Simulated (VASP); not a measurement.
# Al6Ru (Cmcm) in VASP: notebook, part 2 of 2

VASP 6.6.1. The steps go on from the part before.

## (3) Relaxation of cell and atoms, PBEsol

This run uses another cell than the first one, of 15.55 Å³/atom.

File INCAR:

```
PREC     = Accurate       # precision mode
ENCUT    = 600            # plane-wave cutoff, eV
EDIFF    = 1E-6           # SCF threshold, eV
ISMEAR   = -1             # smearing method
SIGMA    = 0.15           # smearing width, eV
LREAL    = False          # projectors in reciprocal space
LASPH    = True           # aspherical terms in the spheres
NELM     = 100            # most SCF steps
ALGO     = Fast           # electronic algorithm
ISIF     = 3              # what is computed and relaxed
LWAVE    = False          # write WAVECAR
LCHARG   = False          # write CHGCAR
GGA      = PS             # functional
IBRION   = 2              # ionic algorithm
NSW      = 80             # ionic steps
EDIFFG   = -0.001         # ionic threshold
```

File KPOINTS:

```
Automatic mesh
0
Gamma
  8 8 4
```

File POSCAR:

```
Al6Ru
1.0
    3.7266467300     -3.2676271008      0.0000000000
    3.7266467300      3.2676271008      0.0000000000
    0.0000000000      0.0000000000      8.9408623281
Al Ru
12 2
Direct
    0.3196302108      0.3196302108      0.0000000000
    0.6803697892      0.6803697892      0.5000000000
    0.6803697892      0.6803697892      0.0000000000
    0.3196302108      0.3196302108      0.5000000000
    0.8570133593      0.1429866407      0.0984224312
    0.1429866407      0.8570133593      0.5984224312
    0.8570133593      0.1429866407      0.4015775688
    0.1429866407      0.8570133593      0.9015775688
    0.0215527268      0.6178939401      0.2500000000
    0.9784472732      0.3821060599      0.7500000000
    0.3821060599      0.9784472732      0.2500000000
    0.6178939401      0.0215527268      0.7500000000
    0.5355762206      0.4644237794      0.2500000000
    0.4644237794      0.5355762206      0.7500000000
```

Potentials or basis: VASP PAW PBE potentials, release 64 (Al, Ru_pv).

On the command line:

```sh
$ cat potpaw_PBE.64/Al/POTCAR potpaw_PBE.64/Ru_pv/POTCAR > POTCAR
$ mpirun -np 1 vasp_std > vasp.out
```

Wall time 2.4 h (1 thread of Oxide Virtual Turin-like, shared host); peak memory 0.68 GiB.

Results (log left out):

```
Free energy                           : -73.9929 eV
Relaxed volume                        : 15.57 Å³/atom
Relaxed cell                          : a = 4.960 Å, b = 4.960 Å, c = 8.940 Å, α = 90.00°, β = 90.00°, γ = 82.34°
Space group after relaxing (to 0.1 Å) : Cmcm (No. 63)
Energy gained by relaxing             : 0.1 meV/atom
Ionic steps                           : 31
Pressure after relaxing               : 0.0 GPa
Band gap on the k mesh                : zero (bands 32 and 33 overlap by 0.49 eV)
```

The path:
| step | energy change (eV) | largest force (eV/Å) | pressure (GPa) | volume (Å³) |
| --- | --- | --- | --- | --- |
| 1 | 0.0000 | 0.0318 | 0.15 | 217.75 |
| 2 | -0.0007 | 0.0160 | -0.14 | 218.20 |
| 3 | -0.0007 | 0.0189 | -0.12 | 218.17 |
| 4 | -0.0009 | 0.0119 | 0.01 | 217.94 |
| 5 | -0.0009 | 0.0118 | 0.01 | 217.93 |
| 6 | -0.0009 | 0.0113 | 0.01 | 217.91 |
| 7 | -0.0009 | 0.0070 | 0.03 | 217.90 |
| 8 | -0.0009 | 0.0078 | 0.03 | 217.90 |
| 9 | -0.0010 | 0.0050 | -0.04 | 218.01 |
| 10 | -0.0010 | 0.0054 | -0.03 | 217.99 |
| 11 | -0.0010 | 0.0058 | -0.02 | 217.98 |
| 12 | -0.0010 | 0.0058 | 0.01 | 217.96 |
| 13 | -0.0010 | 0.0039 | 0.01 | 217.96 |
| 14 | -0.0010 | 0.0026 | 0.01 | 217.98 |
| 15 | -0.0010 | 0.0026 | -0.02 | 218.01 |
| 16 | -0.0010 | 0.0017 | -0.03 | 218.00 |
| 17 | -0.0010 | 0.0021 | -0.01 | 217.99 |
| 18 | -0.0010 | 0.0016 | 0.00 | 217.95 |
| 19 | -0.0010 | 0.0020 | 0.01 | 217.95 |
| 20 | -0.0010 | 0.0018 | 0.02 | 217.96 |
| 21 | -0.0010 | 0.0014 | 0.02 | 217.98 |
| 22 | -0.0010 | 0.0016 | 0.00 | 217.98 |
| 23 | -0.0010 | 0.0015 | 0.03 | 217.98 |
| 24 | -0.0010 | 0.0016 | -0.02 | 217.98 |
| 25 | -0.0010 | 0.0014 | 0.01 | 217.98 |
| 26 | -0.0010 | 0.0019 | 0.00 | 217.99 |
| 27 | -0.0010 | 0.0028 | -0.01 | 217.99 |
| 28 | -0.0010 | 0.0036 | 0.00 | 217.99 |
| 29 | -0.0010 | 0.0020 | 0.00 | 217.99 |
| 30 | -0.0010 | 0.0027 | 0.00 | 217.99 |
| 31 | -0.0010 | 0.0008 | 0.00 | 217.99 |

Final structure:
```xyz
14
Lattice="3.7336 -3.2652 0.0000 3.7336 3.2652 0.0000 0.0000 0.0000 8.9404" Properties=species:S:1:pos:R:3 pbc="T T T"
Al    2.3885    0.0000    0.0000
Al    5.0786    0.0000    4.4702
Al    5.0786    0.0000    0.0000
Al    2.3885    0.0000    4.4702
Al    3.7336   -2.3369    0.8815
Al    3.7336    2.3369    5.3517
Al    3.7336   -2.3369    3.5887
Al    3.7336    2.3369    8.0590
Al    2.3882    1.9473    2.2351
Al    5.0789   -1.9473    6.7053
Al    5.0789    1.9473    2.2351
Al    2.3882   -1.9473    6.7053
Ru    3.7336   -0.2365    2.2351
Ru    3.7336    0.2365    6.7053
```

Levels at points of the mesh, in eV from the Fermi level:
```tsv
k point	band 28	band 29	band 30	band 31	band 32	band 33	band 34	band 35	band 36	band 37
(0.00, 0.00, 0.00)	-2.02	-1.98	-1.40	-1.03	-0.83	-0.11	0.81	0.99	1.27	1.40
(0.50, 0.00, 0.00)	-2.09	-1.75	-1.30	-0.79	-0.56	-0.23	-0.03	0.36	1.30	1.63
(0.50, 0.50, 0.00)	-1.53	-0.76	-0.69	-0.61	-0.39	-0.28	0.67	1.76	2.25	2.93
(0.00, 0.00, 0.50)	-2.01	-0.96	-0.96	-0.95	-0.95	0.64	0.64	0.67	0.67	1.13
(0.50, 0.00, 0.50)	-1.89	-1.59	-1.59	-0.10	-0.10	0.72	0.72	1.01	1.01	1.57
(0.50, 0.50, 0.50)	-1.85	-1.55	-1.55	-0.87	-0.87	2.51	2.51	2.84	2.84	3.21
```

Caveat: the PAW data sets were made with another functional, which shifts forces and pressure a little.

## (4) Relaxation of shape and atoms at fixed volume, PBEsol (17.11 Å³/atom)

This run uses another cell than the first one, of 17.11 Å³/atom.

File INCAR:

```
SYSTEM = Al6Ru
  PREC = Accurate
  ENCUT = 600
  EDIFF = 1E-7
  ISMEAR = 0
  SIGMA = 0.1
  LREAL = .FALSE.
  LASPH = .TRUE.
  NELM = 80
  ALGO = Fast
  ISIF = 4
  LWAVE = .FALSE.
  LCHARG = .FALSE.
  GGA = PS
  IBRION = 2
  NSW = 50
  EDIFFG = -0.01
  KPAR = 4
```

File KPOINTS:

```
regular mesh
0
G
  8 8 4
  0 0 0
```

File POSCAR:

```
Al6Ru
1.0
    3.8327669835     -3.3761548122      0.0000000000
    3.8327669835      3.3761548122      0.0000000000
    0.0000000000      0.0000000000      9.2552475162
Al Ru
12 2
Direct
    0.3204436092      0.3204436092      0.0000000000
    0.6795563908      0.6795563908      0.5000000000
    0.6795563908      0.6795563908      0.0000000000
    0.3204436092      0.3204436092      0.5000000000
    0.8580313745      0.1419686255      0.0996104630
    0.1419686255      0.8580313745      0.5996104630
    0.8580313745      0.1419686255      0.4003895370
    0.1419686255      0.8580313745      0.9003895370
    0.0249552692      0.6131283882      0.2500000000
    0.9750447308      0.3868716118      0.7500000000
    0.3868716118      0.9750447308      0.2500000000
    0.6131283882      0.0249552692      0.7500000000
    0.5385805104      0.4614194896      0.2500000000
    0.4614194896      0.5385805104      0.7500000000
```

On the command line:

```sh
$ cat potpaw_PBE.64/Al/POTCAR potpaw_PBE.64/Ru_pv/POTCAR > POTCAR
$ mpirun -np 4 vasp_std > vasp.out
```

Run time: 35 min. Hardware: 4 MPI ranks of Oxide Virtual Turin-like, shared host; peak memory 0.79 GiB.

The run converged. Its results:

* Free energy: -73.1949 eV
* Energy gained by relaxing: 0.3 meV/atom
* Ionic steps: 10
* Pressure after relaxing: -9.1 GPa
* Largest force after relaxing: 0.009 eV/Å
* Band gap on the k mesh: zero (bands 32 and 33 overlap by 0.60 eV)

Forces in eV/Å, atoms in the order of the input:
```
Al   0.009  0.000  0.000
Al  -0.009  0.000  0.000
Al  -0.009  0.000  0.000
Al   0.009  0.000  0.000
Al   0.000 -0.007 -0.006
Al   0.000  0.007 -0.006
Al   0.000 -0.007  0.006
Al   0.000  0.007  0.006
Al   0.006 -0.001  0.000
Al  -0.006  0.001  0.000
Al  -0.006 -0.001  0.000
Al   0.006  0.001  0.000
Ru   0.000 -0.006  0.000
Ru   0.000  0.006  0.000
```

Step by step:
| step | energy change (eV) | largest force (eV/Å) | pressure (GPa) | volume (Å³) |
| --- | --- | --- | --- | --- |
| 1 | 0.0000 | 0.0934 | -9.22 | 239.53 |
| 2 | -0.0026 | 0.0400 | -9.15 | 239.53 |
| 3 | -0.0030 | 0.0349 | -9.11 | 239.53 |
| 4 | -0.0033 | 0.0278 | -9.10 | 239.53 |
| 5 | -0.0038 | 0.0321 | -9.08 | 239.53 |
| 6 | -0.0038 | 0.0420 | -9.08 | 239.53 |
| 7 | -0.0041 | 0.0297 | -9.07 | 239.53 |
| 8 | -0.0042 | 0.0148 | -9.06 | 239.53 |
| 9 | -0.0042 | 0.0162 | -9.06 | 239.53 |
| 10 | -0.0044 | 0.0089 | -9.06 | 239.53 |

Final structure:
```
Al Ru
1.0
     3.82394   -3.37742    0.00000
     3.82394    3.37742    0.00000
     0.00000    0.00000    9.27313
Al Ru
12 2
Direct
  0.32066 0.32066 0.00000
  0.67934 0.67934 0.50000
  0.67934 0.67934 0.00000
  0.32066 0.32066 0.50000
  0.85844 0.14156 0.10049
  0.14156 0.85844 0.60049
  0.85844 0.14156 0.39951
  0.14156 0.85844 0.89951
  0.02698 0.60982 0.25000
  0.97302 0.39018 0.75000
  0.39018 0.97302 0.25000
  0.60982 0.02698 0.75000
  0.54016 0.45984 0.25000
  0.45984 0.54016 0.75000
```

Levels at points of the mesh, in eV from the Fermi level:
```csv
k point,band 29,band 30,band 31,band 32,band 33,band 34,band 35,band 36
"(0.00, 0.00, 0.00)",-1.84,-1.27,-0.96,-0.72,-0.16,0.68,0.86,1.21
"(0.50, 0.00, 0.00)",-1.61,-1.33,-0.69,-0.52,-0.33,-0.07,0.32,1.00
"(0.50, 0.50, 0.00)",-0.83,-0.74,-0.63,-0.44,-0.41,0.59,1.51,2.26
"(0.00, 0.00, 0.50)",-0.93,-0.93,-0.85,-0.85,0.53,0.53,0.56,0.56
"(0.50, 0.00, 0.50)",-1.48,-1.48,-0.14,-0.14,0.67,0.67,0.88,0.88
"(0.50, 0.50, 0.50)",-1.45,-1.45,-0.89,-0.89,2.32,2.32,2.74,2.74
```

Caveat: the PAW data sets were made with another functional, which shifts forces and pressure a little.

## (5) Summary

```tsv
task	cell	k mesh	cutoff (eV)	smearing	gap on the mesh (eV)	pressure (GPa)	largest force (eV/Å)
single point	a = 4.954, b = 4.954, c = 8.913 Å, angles 90.0, 90.0, 82.3°, 14 atoms, atomic positions A	4 × 4 × 2	500	gaussian 0.1 eV	none	0.6	0.08
relaxation of cell and atoms	relaxed from a = 4.956, b = 4.956, c = 8.941 Å, angles 90.0, 90.0, 82.5°, 14 atoms, atomic positions B	8 × 8 × 4	600	fermi-dirac 0.15 eV	none	0.0	-
relaxation of shape and atoms at fixed volume	relaxed from a = 5.108, b = 5.108, c = 9.255 Å, angles 90.0, 90.0, 82.8°, 14 atoms, atomic positions C	8 × 8 × 4	600	gaussian 0.1 eV	none	-9.1	0.01
```

Alike in all rows: level PBEsol; potentials or basis VASP PAW PBE potentials, release 64 (Al, Ru_pv); no spin polarisation.

Caveats: the PAW data sets were made with another functional, which shifts forces and pressure a little.

Total energies depend on the potentials used, so only differences within one code and one set of settings carry meaning.
